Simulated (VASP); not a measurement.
# PbSe (Immm) in VASP: notebook

Runs on PbSe. Level: PBE+D3(BJ). Tasks: single point.

Everything below comes from runs of VASP 6.6.1. Logs are shortened: lines on timing, memory, paths and dates and some standing lists are left out, and cuts for length are marked.

## Step 1: The cell of the first run

It takes space group Immm (No. 71, orthorhombic). The conventional cell has a = 3.860 Å, b = 4.815 Å, c = 6.134 Å, α = 90.00°, β = 90.00°, γ = 90.00°. Within 4.0 Å of Pb (site symmetry mmm) lie 6 Se at 3.07 to 3.09 Å and 2 Pb at 3.86 Å. Within 4.0 Å of Se (site symmetry mmm) lie 6 Pb at 3.07 to 3.09 Å and 2 Se at 3.86 Å.

## Step 2: Single point, PBE+D3(BJ)

INCAR

```
  PREC = Accurate
  ENCUT = 520
  EDIFF = 1E-6
  ISMEAR = 0
  SIGMA = 0.03
  LREAL = False
  LASPH = True
  NELM = 100
  ALGO = Normal
  ISIF = 2
  LWAVE = False
  LCHARG = False
  GGA = PE
  IVDW = 12
  NBANDS = 17
```

KPOINTS

```
regular mesh
0
Gamma
  10 10 10
```

POSCAR

```
PbSe
1.0
   -0.3373796071      3.0670873374      3.0670873374
    3.0670873374     -0.3373796071      3.0670873374
    2.7297077303      2.7297077303      0.0000000000
Pb Se
1 1
Direct
    0.0000000000      0.0000000000      0.0000000000
    0.5000000000      0.5000000000      0.5000000000
```

Potentials or basis: VASP PAW PBE potentials, release 64 (Pb_d, Se).

Launch:

```
cat potpaw_PBE.64/Pb_d/POTCAR potpaw_PBE.64/Se/POTCAR > POTCAR
mpirun -np 1 vasp_std > vasp.out
```

OUTCAR:

```text
PREC = Accurate
   ENCUT = 520
   EDIFF = 1E-6
   ISMEAR = 0
   LREAL = False
   LASPH = True
   NELM = 100
   ISIF = 2
   GGA = PE
   IVDW = 12
 IVDW          = 12

 ion  position               nearest neighbor table
   1  0.000  0.000  0.000-   2 3.07   2 3.07   2 3.09   2 3.09   2 3.09   2 3.09
   2  0.500  0.500  0.500-   1 3.07   1 3.07   1 3.09   1 3.09   1 3.09   1 3.09

  LATTYP: Found a body centered orthorhombic cell.
 ALAT       =     3.8603896935
 B/A-ratio  =     1.2471910112
 C/A-ratio  =     1.5890040027

  Lattice vectors:

 A1 = (   0.3373796071,  -3.0670873374,  -3.0670873374)
 A2 = (  -0.3373796071,   3.0670873374,  -3.0670873374)
 A3 = (   3.0670873374,  -0.3373796071,   3.0670873374)

Analysis of symmetry for initial positions (statically):
=====================================================================
 Subroutine PRICEL returns:
 Original cell was already a primitive cell.

 Routine SETGRP: Setting up the symmetry group for a
 body centered orthorhombic supercell.

 Subroutine GETGRP returns: Found  8 space group operations
 (whereof  8 operations were pure point group operations)
 out of a pool of  8 trial point group operations.

The static configuration has the point symmetry D_2h.

Analysis of symmetry for dynamics (positions and initial velocities):
=====================================================================
 Subroutine PRICEL returns:
 Original cell was already a primitive cell.

 Routine SETGRP: Setting up the symmetry group for a
 body centered orthorhombic supercell.

 Subroutine GETGRP returns: Found  8 space group operations
 (whereof  8 operations were pure point group operations)
 out of a pool of  8 trial point group operations.

The dynamic configuration has the point symmetry D_2h.

 Subroutine INISYM returns: Found  8 space group operations
 (whereof  8 operations are pure point group operations),
 and found     1 'primitive' translations

----------------------------------------------------------------------------------------

                                     Primitive cell

  volume of cell :      57.0061

  direct lattice vectors                    reciprocal lattice vectors
    -0.337379607  3.067087337  3.067087337    -0.146865870  0.146865870  0.163021116
     3.067087337 -0.337379607  3.067087337     0.146865870 -0.146865870  0.163021116
     2.729707730  2.729707730  0.000000000     0.183169793  0.183169793 -0.163021116

  length of vectors
     4.350617711  4.350617711  3.860389694     0.264036080  0.264036080  0.306068996

  position of ions in fractional coordinates (direct lattice)
     0.000000000  0.000000000  0.000000000
     0.500000000  0.500000000  0.500000000

  ion indices of the primitive-cell ions
   primitive index   ion index
                 1           1
                 2           2

----------------------------------------------------------------------------------------

 KPOINTS: regular mesh

Automatic generation of k-mesh.
 Grid dimensions read from file:
 generate k-points for:   10   10   10

 Generating k-lattice:

  Cartesian coordinates                     Fractional coordinates (reciprocal lattice)
    -0.014686587  0.014686587  0.016302112     0.100000000  0.000000000  0.000000000
     0.014686587 -0.014686587  0.016302112     0.000000000  0.100000000  0.000000000
     0.018316979  0.018316979 -0.016302112     0.000000000  0.000000000  0.100000000

  Length of vectors
     0.026403608  0.026403608  0.030606900

  Shift w.r.t. Gamma in fractional coordinates (k-lattice)
     0.000000000  0.000000000  0.000000000

 Subroutine IBZKPT returns following result:
 ===========================================

 Found    171 irreducible k-points:

 Following reciprocal coordinates:
            Coordinates               Weight
  0.000000  0.000000  0.000000      1.000000
  0.100000  0.000000  0.000000      4.000000
  0.200000  0.000000  0.000000      4.000000
  0.300000  0.000000  0.000000      4.000000
  0.400000  0.000000  0.000000      4.000000
  0.500000  0.000000  0.000000      2.000000
[... 16 lines left out ...]
  0.300000  0.300000  0.000000      2.000000
  0.400000  0.300000  0.000000      4.000000
 [... further k-points ...]
   k-points           NKPTS =    171   k-points in BZ     NKDIM =    171   number of bands    NBANDS=     17
   number of dos      NEDOS =    301   number of ions     NIONS =      2
   total plane-waves  NPLWV =  30720
   dimension x,y,z NGX =    32 NGY =   32 NGZ =   30
   dimension x,y,z NGXF=    64 NGYF=   64 NGZF=   60
   ions per type =               1   1
   NGX,Y,Z   is equivalent  to a cutoff of  12.23, 12.23, 12.92 a.u.
   NGXF,Y,Z  is equivalent  to a cutoff of  24.46, 24.46, 25.84 a.u.
 SYSTEM =  unknown system
   PREC   = accura    normal or accurate (medium, high low for compatibility)
   ISTART =      0    job   : 0-new  1-cont  2-samecut
   ICHARG =      2    charge: 1-file 2-atom 10-const
   ISPIN  =      1    spin polarized calculation?
   LNONCOLLINEAR =      F non collinear calculations
   LSORBIT =      F    spin-orbit coupling
   LASPH  =      T    aspherical Exc in radial PAW
   ENCUT  =  520.0 eV  38.22 Ry    6.18 a.u.   8.09  8.09  7.18*2*pi/ulx,y,z
   NELM   =    100;   NELMIN=  2; NELMDL= -5     # of ELM steps
   EDIFF  = 0.1E-05   stopping-criterion for ELM
   LREAL  =      F    real-space projection
   EDIFFG = 0.1E-04   stopping-criterion for IOM
   NSW    =      0    number of steps for IOM
   IBRION =     -1    ionic relax: 0-MD 1-quasi-New 2-CG
   NFREE  =      0    steps in history (QN), initial steepest desc. (CG)
   ISIF   =      2    stress and relaxation
   ISYM   =      2    0-nonsym 1-usesym 2-fastsym
   POTIM  = 0.5000    time-step for ionic-motion
   TEBEG  =    0.0;   TEEND  =   0.0 temperature during run
   PSTRESS=    0.0 pullay stress
   NELECT =      20.0000    total number of electrons
   NUPDOWN=      -1.0000    fix difference up-down
   EMIN   =  10.00;   EMAX   =-10.00  energy-range for DOS
   EFERMI =   0.00;   METHOD = LEGACY
   ISMEAR =     0;   SIGMA  =   0.03  broadening in eV -4-tet -1-fermi 0-gaus
   EFERMI_NEDOS =   21; number of points for ismear=-14 and -15
   IALGO  =     38    algorithm
   IMIX   =      4    mixing-type and parameters
     AMIX     =   0.40;   BMIX     =  1.00
     AMIX_MAG =   1.60;   BMIX_MAG =  1.00
  volume/ion in A,a.u.               =      28.50       192.35
  Fermi-wavevector in a.u.,A,eV,Ry     =   1.154634  2.181942 18.139012  1.333180
  Thomas-Fermi vector in A             =   2.291269
   LORBIT       =      0    0 simple, 1 ext, 2 COOP (PROOUT), +10 PAW based schemes
   GGA     = PE    functional components
   LHFCALC =     F    Hartree Fock is set to
   AEXX    =    0.0000 exact exchange contribution
   IVDW    =    12    specifies the selected vdW correction
   LEPSILON=     F    determine dielectric tensor
   LRPA    =     F    only Hartree local field effects (RPA)
 non-spin polarized calculation
 Gauss-broadening in eV      SIGMA  =   0.03
  energy-cutoff  :      520.00
  volume of cell :       57.01
 maximum number of plane-waves:      1564
   NGX = 17   NGY = 17   NGZ = 15

 number of electron      20.0000001 magnetization

 Free energy of the ion-electron system (eV)
  ---------------------------------------------------
  ext. energy  EPLUGINS =         0.00000000
  ---------------------------------------------------
  free energy    TOTEN  =        -8.02499393 eV

  energy without entropy =       -8.02492955  energy(sigma->0) =       -8.02496174

 E-fermi :   5.0609     XC(G=0):  -9.5832

 val. band max:        5.0476155829   @ k =  -0.2000   0.2000   0.0000
 cond. band min:       5.0845298796   @ k =  -0.4000   0.1000   0.0000
 fundamental gap:      0.0369142967
 Fermi energy:         5.0608951905

 k-point     1 :       0.0000    0.0000    0.0000
  band No.  band energies     occupation
      1     -11.8629      2.00000
      2     -11.7928      2.00000
      3     -11.7812      2.00000
      4     -11.7790      2.00000
      5     -11.7526      2.00000
      6      -8.4278      2.00000
[... 9 lines left out ...]
     16      13.3437      0.00000
     17      13.7716      0.00000

 k-point     2 :       0.1000    0.0000    0.0000
  band No.  band energies     occupation
      1     -11.8636      2.00000
      2     -11.7917      2.00000
      3     -11.7811      2.00000
      4     -11.7769      2.00000
      5     -11.7536      2.00000
      6      -8.3597      2.00000
[... 9 lines left out ...]
     16      13.5400      0.00000
     17      14.0158      0.00000

 k-point     3 :       0.2000    0.0000    0.0000
  band No.  band energies     occupation
      1     -11.8655      2.00000
      2     -11.7909      2.00000
      3     -11.7785      2.00000
      4     -11.7723      2.00000
      5     -11.7552      2.00000
      6      -8.1654      2.00000
[... 9 lines left out ...]
     16      14.0579      0.00000
     17      15.2311      0.00000

 k-point     4 :       0.3000    0.0000    0.0000
  band No.  band energies     occupation
      1     -11.8682      2.00000
      2     -11.7928      2.00000
      3     -11.7725      2.00000
      4     -11.7698      2.00000
      5     -11.7539      2.00000
      6      -7.8818      2.00000
[... 9 lines left out ...]
     16      14.8416      0.00000
     17      15.7352      0.00000

 k-point     5 :       0.4000    0.0000    0.0000
  band No.  band energies     occupation
      1     -11.8706      2.00000
      2     -11.7950      2.00000
      3     -11.7705      2.00000
      4     -11.7669      2.00000
      5     -11.7500      2.00000
      6      -7.5966      2.00000
[... 9 lines left out ...]
     16      15.1258      0.00000
     17      15.8189      0.00000

 k-point     6 :       0.5000    0.0000    0.0000
  band No.  band energies     occupation
      1     -11.8716      2.00000
      2     -11.7959      2.00000
      3     -11.7711      2.00000
      4     -11.7647      2.00000
      5     -11.7480      2.00000
      6      -7.4667      2.00000
[... 9 lines left out ...]
     16      15.9029      0.00000
     17      16.1990      0.00000

 k-point     7 :       0.1000    0.1000    0.0000
  band No.  band energies     occupation
      1     -11.8639      2.00000
      2     -11.7902      2.00000
      3     -11.7797      2.00000
      4     -11.7740      2.00000
      5     -11.7589      2.00000
      6      -8.3255      2.00000
[... 9 lines left out ...]
     16      13.9380      0.00000
     17      14.0729      0.00000

 k-point     8 :       0.2000    0.1000    0.0000
  band No.  band energies     occupation
      1     -11.8659      2.00000
      2     -11.7882      2.00000
      3     -11.7770      2.00000
      4     -11.7697      2.00000
      5     -11.7638      2.00000
      6      -8.1618      2.00000
[... 9 lines left out ...]
     16      14.5343      0.00000
     17      14.8318      0.00000
[... 203 lines left out ...]
      1     -11.8837      2.00000
      2     -11.7921      2.00000
      3     -11.7850      2.00000
      4     -11.7645      2.00000
      5     -11.7447      2.00000
      6      -7.3215      2.00000
[... 9 lines left out ...]
     16      16.4916      0.00000
     17      16.6680      0.00000

 k-point    20 :      -0.4000    0.2000    0.0000
  band No.  band energies     occupation
      1     -11.8827      2.00000
      2     -11.7859      2.00000
      3     -11.7835      2.00000
      4     -11.7679      2.00000
      5     -11.7482      2.00000
      6      -7.3223      2.00000
[... 9 lines left out ...]
     16      15.6025      0.00000
     17      16.0519      0.00000

 k-point    21 :      -0.3000    0.2000    0.0000
  band No.  band energies     occupation
      1     -11.8782      2.00000
      2     -11.7853      2.00000
      3     -11.7749      2.00000
      4     -11.7719      2.00000
      5     -11.7555      2.00000
      6      -7.5270      2.00000
[... 9 lines left out ...]
     16      14.7057      0.00000
     17      15.1666      0.00000

 k-point    22 :      -0.2000    0.2000    0.0000
  band No.  band energies     occupation
      1     -11.8725      2.00000
      2     -11.7838      2.00000
      3     -11.7826      2.00000
      4     -11.7642      2.00000
      5     -11.7604      2.00000
      6      -7.8051      2.00000
[... 9 lines left out ...]
     16      14.1303      0.00000
     17      14.5777      0.00000

 k-point    23 :       0.3000    0.3000    0.0000
  band No.  band energies     occupation
      1     -11.8837      2.00000
      2     -11.8065      2.00000
      3     -11.7742      2.00000
      4     -11.7705      2.00000
      5     -11.7437      2.00000
      6      -7.5995      2.00000
[... 9 lines left out ...]
     16      15.3032      0.00000
     17      15.6459      0.00000

 k-point    24 :       0.4000    0.3000    0.0000
  band No.  band energies     occupation
      1     -11.8934      2.00000
      2     -11.8143      2.00000
      3     -11.7738      2.00000
      4     -11.7660      2.00000
      5     -11.7370      2.00000
      6      -7.3656      2.00000
[... 9 lines left out ...]
     16      16.2888      0.00000
     17      16.3966      0.00000

 [... further k-points ...]

------------------------ aborting loop because EDIFF is reached ----------------------------------------

 Edisp (eV)   -0.74188

 E8    (eV) :    -0.3463

  FORCE on cell =-STRESS in cart. coord.  units (eV):
  Direction    XX          YY          ZZ          XY          YZ          ZX
  --------------------------------------------------------------------------------------
  -------------------------------------------------------------------------------------
  Total       0.07811     0.07811    -0.28764     1.34812     0.00000     0.00000
  in kB       2.19522     2.19522    -8.08425    37.88944     0.00000     0.00000
  external pressure =       -1.23 kB  Pullay stress =        0.00 kB

 VOLUME and BASIS-vectors are now :
 -----------------------------------------------------------------------------
  energy-cutoff  :      520.00
  volume of cell :       57.01
      direct lattice vectors                 reciprocal lattice vectors
    -0.337379607  3.067087337  3.067087337    -0.146865870  0.146865870  0.163021116
     3.067087337 -0.337379607  3.067087337     0.146865870 -0.146865870  0.163021116
     2.729707730  2.729707730  0.000000000     0.183169793  0.183169793 -0.163021116

 POSITION                                       TOTAL-FORCE (eV/Angst)
 -----------------------------------------------------------------------------------
      0.00000      0.00000      0.00000         0.000000     -0.000000      0.000000
      2.72971      2.72971      3.06709        -0.000000      0.000000      0.000000
 -----------------------------------------------------------------------------------
    total drift:                                0.000000     -0.000000     -0.000000

  FREE ENERGIE OF THE ION-ELECTRON SYSTEM (eV)
  ---------------------------------------------------
  free  energy   TOTEN  =        -8.7668787100 eV

  energy  without entropy=       -8.7668143284  energy(sigma->0) =       -8.76684652
```

Run time: 46 s. Hardware: 1 thread of Intel Xeon 6975P-C (Granite Rapids), shared host; peak memory 0.31 GiB.

What came out:

* Free energy: -8.7669 eV
* Pressure: -0.1 GPa
* Band gap on the k mesh: zero (bands 10 and 11 overlap by 0.70 eV)
* Dispersion energy per atom: -0.371 eV

Caveat: semilocal functionals underestimate gaps, and a narrow one can read as zero; spin-orbit coupling is left out, which moves the levels of the heavy elements.

(Part 1 of 2 ends here.)

The gap in the log of VASP goes by the Fermi energy; the results here count the filled bands.